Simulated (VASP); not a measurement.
# NdB (Fm-3m) in VASP: single point with PBE

Aim: the single point of NdB with PBE.

All numbers are computed with VASP 6.6.1; they aren't measurements. Logs are shortened: lines on timing, memory, paths and dates and some standing lists are left out, and cuts for length are marked.

### 1 The cell of the first run

Symmetry: Fm-3m, No. 225, cubic system. The conventional cell has a = 5.347 Å, b = 5.347 Å, c = 5.347 Å, α = 90.00°, β = 90.00°, γ = 90.00°. Within 3.5 Å of Nd (site symmetry m-3m) lie 6 B at 2.67 Å. Within 3.5 Å of B (site symmetry m-3m) lie 6 Nd at 2.67 Å.

### 2 Single point, PBE, collinear spin, ferromagnetic start

File INCAR:

```
SYSTEM = NdB
PREC     = Accurate       ! precision mode
ENCUT    = 520            ! plane-wave cutoff, eV
EDIFF    = 1E-7           ! SCF threshold, eV
ISMEAR   = 0              ! smearing method
SIGMA    = 0.05           ! smearing width, eV
LREAL    = .FALSE.        ! projectors in reciprocal space
LASPH    = .TRUE.         ! aspherical terms in the spheres
NELM     = 150            ! most SCF steps
ALGO     = Normal         ! electronic algorithm
ISIF     = 2              ! what is computed and relaxed
LWAVE    = .FALSE.        ! write WAVECAR
LCHARG   = .FALSE.        ! write CHGCAR
ISPIN    = 2              ! spin polarisation
MAGMOM   = 3 0            ! initial moments
LORBIT   = 11             ! projections on sites
LMAXMIX  = 6              ! l up to which the mixer works
GGA      = PE             ! functional
NBANDS   = 20             ! bands
```

File KPOINTS:

```
Automatic mesh
0
G
  6 6 6
  0 0 0
```

File POSCAR:

```
NdB
1.0
    0.0000000000      2.6735412899      2.6735412899
    2.6735412899      0.0000000000      2.6735412899
    2.6735412899      2.6735412899      0.0000000000
Nd B
1 1
Direct
    0.5000000000      0.5000000000      0.5000000000
    0.0000000000      0.0000000000      0.0000000000
```

Potentials or basis: VASP PAW PBE potentials, release 64 (Nd, B).

The run is started by

```bash
cat potpaw_PBE.64/Nd/POTCAR potpaw_PBE.64/B/POTCAR > POTCAR
mpirun -np 1 vasp_std > vasp.out
```

OUTCAR:

```text
SYSTEM = NdB
   PREC = Accurate
   ENCUT = 520
   EDIFF = 1E-7
   ISMEAR = 0
   LREAL = .FALSE.
   LASPH = .TRUE.
   NELM = 150
   ISIF = 2
   ISPIN = 2
   LORBIT = 11
   GGA = PE

 ion  position               nearest neighbor table
   1  0.500  0.500  0.500-   2 2.67   2 2.67   2 2.67   2 2.67   2 2.67   2 2.67
   2  0.000  0.000  0.000-   1 2.67   1 2.67   1 2.67   1 2.67   1 2.67   1 2.67

  LATTYP: Found a face centered cubic cell.
 ALAT       =     5.3470825798

  Lattice vectors:

 A1 = (   0.0000000000,   2.6735412899,   2.6735412899)
 A2 = (   2.6735412899,   0.0000000000,   2.6735412899)
 A3 = (   2.6735412899,   2.6735412899,   0.0000000000)

Analysis of symmetry for initial positions (statically):
=====================================================================
 Subroutine PRICEL returns:
 Original cell was already a primitive cell.

 Routine SETGRP: Setting up the symmetry group for a
 face centered cubic supercell.

 Subroutine GETGRP returns: Found 48 space group operations
 (whereof 48 operations were pure point group operations)
 out of a pool of 48 trial point group operations.

The static configuration has the point symmetry O_h .

Analysis of symmetry for dynamics (positions and initial velocities):
=====================================================================
 Subroutine PRICEL returns:
 Original cell was already a primitive cell.

 Routine SETGRP: Setting up the symmetry group for a
 face centered cubic supercell.

 Subroutine GETGRP returns: Found 48 space group operations
 (whereof 48 operations were pure point group operations)
 out of a pool of 48 trial point group operations.

The dynamic configuration has the point symmetry O_h .

Analysis of structural, dynamic, and magnetic symmetry:
=====================================================================
 Subroutine PRICEL returns:
 Original cell was already a primitive cell.

 Routine SETGRP: Setting up the symmetry group for a
 face centered cubic supercell.

 Subroutine GETGRP returns: Found 48 space group operations
 (whereof 48 operations were pure point group operations)
 out of a pool of 48 trial point group operations.

The overall configuration has the point symmetry O_h .

 Subroutine INISYM returns: Found 48 space group operations
 (whereof 48 operations are pure point group operations),
 and found     1 'primitive' translations

[... 109 lines left out ...]
   LORBIT       =     11    0 simple, 1 ext, 2 COOP (PROOUT), +10 PAW based schemes
   GGA     = PE    functional components
   LHFCALC =     F    Hartree Fock is set to
   AEXX    =    0.0000 exact exchange contribution
   IVDW    =     0    specifies the selected vdW correction
   LEPSILON=     F    determine dielectric tensor
   LRPA    =     F    only Hartree local field effects (RPA)
 spin polarized calculation
 Gauss-broadening in eV      SIGMA  =   0.05
  energy-cutoff  :      520.00
  volume of cell :       38.22
 maximum number of plane-waves:      1056
   NGX = 13   NGY = 13   NGZ = 13

 number of electron      17.0000000 magnetization      -0.3141080

 number of electron      16.9999996 magnetization       4.1753926

 Free energy of the ion-electron system (eV)
  ---------------------------------------------------
  ext. energy  EPLUGINS =         0.00000000
  ---------------------------------------------------
  free energy    TOTEN  =       -12.03510068 eV

  energy without entropy =      -12.02353199  energy(sigma->0) =      -12.02931634

 E-fermi :   4.6871     XC(G=0): -10.7084

 val. band max:        4.6732139757   @ k =   0.5000   0.0000   0.0000
 cond. band min:       4.6916384035   @ k =   0.3333   0.3333   0.0000
 fundamental gap:      0.0184244278
 Fermi energy:         4.6870868352

 spin component 1

 k-point     1 :       0.0000    0.0000    0.0000
  band No.  band energies     occupation
      1     -32.0165      1.00000
      2     -12.7689      1.00000
      3     -12.7689      1.00000
      4     -12.7689      1.00000
      5      -2.6682      1.00000
      6       3.9439      1.00000
[... 344 lines left out ...]
      6       3.7576      1.00000
[... 12 lines left out ...]
     19      11.8897      0.00000
     20      13.5312      0.00000
 Fermi energy:         4.6870868352

 spin component 2

 k-point     1 :       0.0000    0.0000    0.0000
  band No.  band energies     occupation
      1     -30.4961      1.00000
      2     -11.5759      1.00000
      3     -11.5759      1.00000
      4     -11.5759      1.00000
      5      -1.8585      1.00000
      6       5.8779      0.00000
[... 357 lines left out ...]
     19      12.7311      0.00000
     20      14.3738      0.00000

------------------------ aborting loop because EDIFF is reached ----------------------------------------

  FORCE on cell =-STRESS in cart. coord.  units (eV):
  Direction    XX          YY          ZZ          XY          YZ          ZX
  --------------------------------------------------------------------------------------
  -------------------------------------------------------------------------------------
  Total        1.3587150      1.3587150      1.3587150     -0.0000000      0.0000000      0.0000000
  in kB       56.9571516     56.9571516     56.9571516     -0.0000000      0.0000000      0.0000000
  external PRESSURE =      56.9571516 kB  Pullay stress =       0.0000000 kB

 VOLUME and BASIS-vectors are now :
 -----------------------------------------------------------------------------
  energy-cutoff  :      520.00
  volume of cell :       38.22
      direct lattice vectors                 reciprocal lattice vectors
     0.000000000  2.673541290  2.673541290    -0.187017871  0.187017871  0.187017871
     2.673541290  0.000000000  2.673541290     0.187017871 -0.187017871  0.187017871
     2.673541290  2.673541290  0.000000000     0.187017871  0.187017871 -0.187017871

 POSITION                                       TOTAL-FORCE (eV/Angst)
 -----------------------------------------------------------------------------------
      2.67354      2.67354      2.67354        -0.000000      0.000000     -0.000000
      0.00000      0.00000      0.00000         0.000000     -0.000000      0.000000
 -----------------------------------------------------------------------------------
    total drift:                                0.000000      0.000000      0.000000

  FREE ENERGIE OF THE ION-ELECTRON SYSTEM (eV)
  ---------------------------------------------------
  free  energy   TOTEN  =       -12.0351006827 eV

  energy  without entropy=      -12.0235319878  energy(sigma->0) =      -12.02931634

 total charge

# of ion       s       p       d       f       tot
--------------------------------------------------
    1        2.004   5.366   0.649   3.086  11.105
    2        0.797   0.884   0.000   0.000   1.681
--------------------------------------------------
tot          2.801   6.250   0.649   3.086  12.786

 magnetization (x)

# of ion       s       p       d       f       tot
--------------------------------------------------
    1       -0.012  -0.040   0.156   2.974   3.077
    2        0.001   0.237   0.000   0.000   0.238
--------------------------------------------------
tot         -0.011   0.197   0.156   2.974   3.315
```

OSZICAR:

```text
N       E                     dE             d eps       ncg     rms          rms(c)
DAV:   1     0.997412038331E+02    0.99741E+02   -0.70668E+03  1704   0.222E+03
DAV:   2    -0.683696792679E+01   -0.10658E+03   -0.92298E+02  2000   0.271E+02
[... 18 lines left out ...]
DAV:  21    -0.120351014944E+02    0.27974E-05   -0.78271E-06  2152   0.403E-02    0.921E-02
DAV:  22    -0.120351026909E+02   -0.11965E-05   -0.52921E-06  1952   0.204E-02    0.565E-02
DAV:  23    -0.120351010512E+02    0.16396E-05   -0.25743E-06  2096   0.308E-02    0.286E-02
DAV:  24    -0.120351005706E+02    0.48061E-06   -0.15901E-06  2064   0.260E-02    0.527E-03
DAV:  25    -0.120351007540E+02   -0.18334E-06   -0.22129E-07  1504   0.564E-03    0.977E-03
DAV:  26    -0.120351006827E+02    0.71312E-07   -0.36176E-08   840   0.452E-03
   1 F= -.12035101E+02 E0= -.12029316E+02  d E =-.115687E-01  mag=     4.1758
```

Run time: 56 s. Hardware: 1 thread of AMD EPYC 7R43 (Zen 3), shared host; peak memory 0.16 GiB.

What came out:

* Free energy: -12.0351 eV
* Pressure: 5.7 GPa
* Net moment: 4.18 μB per cell
* Site moments: Nd +3.08; B +0.24 μB
* Valence electrons inside the program's atomic spheres: Nd 11.11; B 1.68

Levels at points of the mesh, in eV from the Fermi level:
Spin up:
| k point | band 8 | band 9 | band 10 | band 11 | band 12 | band 13 |
| --- | --- | --- | --- | --- | --- | --- |
| (0.00, 0.00, 0.00) | -0.74 | -0.70 | 0.72 | 0.72 | 0.72 | 2.04 |
| (0.50, 0.00, 0.00) | -1.26 | -0.52 | -0.09 | -0.09 | -0.01 | 0.47 |
| (0.50, 0.50, 0.00) | -0.42 | -0.39 | -0.17 | 0.17 | 0.32 | 0.32 |
Spin down:
| k point | band 2 | band 3 | band 4 | band 5 | band 6 | band 7 | band 8 | band 9 | band 10 | band 11 |
| --- | --- | --- | --- | --- | --- | --- | --- | --- | --- | --- |
| (0.00, 0.00, 0.00) | -16.26 | -16.26 | -16.26 | -6.55 | 1.19 | 1.19 | 1.19 | 2.16 | 2.16 | 2.16 |
| (0.50, 0.00, 0.00) | -17.36 | -16.36 | -16.36 | -3.37 | -2.48 | -0.56 | -0.56 | 1.86 | 1.86 | 2.18 |
| (0.50, 0.50, 0.00) | -17.21 | -16.63 | -16.63 | -5.70 | 0.23 | 1.04 | 1.16 | 1.16 | 1.90 | 2.30 |

Caveat: the magnetic or orbital state may not be the lowest; spin-orbit coupling is left out, which moves the levels of the heavy elements; without U or exact exchange the f levels are misplaced, which can close gaps and shift moments and volumes.
